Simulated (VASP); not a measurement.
Wanted: the native input for a VASP 6.6.1 run.

- Task: single point
- Functional: PBE
- Potentials or basis: VASP PAW PBE potentials, release 64 (Ba_sv, O)
- Cutoff: 600 eV
- k mesh: 8 × 8 × 8
- Occupations: gaussian, width 0.014 eV
- Spin: no spin polarisation
- Dipole correction: no
- Further INCAR settings: ALGO = Normal; EDIFF = 1e-06; NBANDS = 15

The structure of BaO lies in POSCAR:

```
BaO
1.0
    0.0000000000      2.7500000000      2.7500000000
    2.7500000000      0.0000000000      2.7500000000
    2.7500000000      2.7500000000      0.0000000000
Ba O
1 1
Direct
    0.0000000000      0.0000000000      0.0000000000
    0.5000000000      0.5000000000      0.5000000000
```

The input as run:

INCAR

```
SYSTEM = BaO
ALGO = Normal
EDIFF = 1E-6
ENCUT = 600
GGA = PE
GGA_COMPAT = .False.
ISIF = 2
ISMEAR = 0
LASPH = .True.
LCHARG = .False.
LREAL = .False.
LWAVE = .False.
NBANDS = 15
NELM = 120
PREC = Accurate
SIGMA = 0.014
```

KPOINTS

```
k-points
0
Gamma
  8 8 8
  0 0 0
```

Potentials or basis: VASP PAW PBE potentials, release 64 (Ba_sv, O).

Launch:

```console
$ cat potpaw_PBE.64/Ba_sv/POTCAR potpaw_PBE.64/O/POTCAR > POTCAR
$ mpirun -np 1 vasp_std > vasp.out
```

It gave:

```
Pressure               : 4.8 GPa
Band gap on the k mesh : 1.90 eV, direct
```

Caveat: spin-orbit coupling is left out, which moves the levels of the heavy elements.

Wall time 15 s on 1 thread of Intel(R) Xeon(R) Platinum 8488C (Sapphire Rapids), with other jobs on the host, peak memory 0.18 GiB.
